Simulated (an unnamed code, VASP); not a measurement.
## Two plane-wave programs on Sr

File INCAR:

```
SYSTEM = Sr
  ALGO = Fast
  EDIFF = 1E-7
  ENCUT = 520
  GGA = PE
  ISIF = 2
  ISMEAR = 0
  LASPH = .True.
  LCHARG = .False.
  LREAL = .False.
  LWAVE = .False.
  NBANDS = 11
  NELM = 100
  PREC = Accurate
  SIGMA = 0.15
```

KPOINTS

```
k-points
0
Gamma
  14 14 14
  0 0 0
```

The input POSCAR:

```
Sr
1.0
    0.0000000000      3.1640440000      3.2857380000
    3.1640440000      0.0000000000      3.2857380000
    3.1640440000      3.1640440000      0.0000000000
Sr
1
Direct
    0.0000000000      0.0000000000      0.0000000000
```

Input for the unnamed code:

```yaml
crystal:
  lattice:
    - [0.0, 3.164044, 3.285738]
    - [3.164044, 0.0, 3.285738]
    - [3.164044, 3.164044, 0.0]
  atoms:
    - { symbol: Sr, position: [0.0, 0.0, 0.0] }
basis:
  ecutwfc: 420
kpoints:
  mp_grid: { grid: [14, 14, 14] }
hamiltonian:
  xc: pbe
scf:
  occupations: { method: gaussian, width: 0.15 }
output:
  forces: true
  stress: true
  eigenvalues: true
```

Change from the starting cell: strain +0.040 along x and y, +0.080 along z, atoms carried along.

Alike in both runs: task single point; functional PBE; k mesh 14 × 14 × 14; occupations gaussian, width 0.15 eV; no spin polarisation.

|  | VASP | unnamed code |
| --- | --- | --- |
| version | VASP 6.6.1 | unnamed code |
| potentials or method | VASP PAW PBE potentials, release 64 (Sr_sv) | scalar-relativistic, plane waves, PAW |
| plane-wave cutoff (eV) | 520 | 420 |
| valence electrons in the cell | 10 | 10 |

|  | VASP | unnamed code | unnamed code less VASP |
| --- | --- | --- | --- |
| gap on the k mesh at the Fermi level (eV) | none | none | - |
| pressure (GPa) | -1.6 | -1.6 | 0.00 |
| traceless stress, the component that is largest in VASP (GPa) | -0.14 | -0.14 | 0.000 |

A gap of «none» marks a metal or a gap that the smearing closes. With one functional, cell and mesh, what is left measures potentials, basis and numerics.
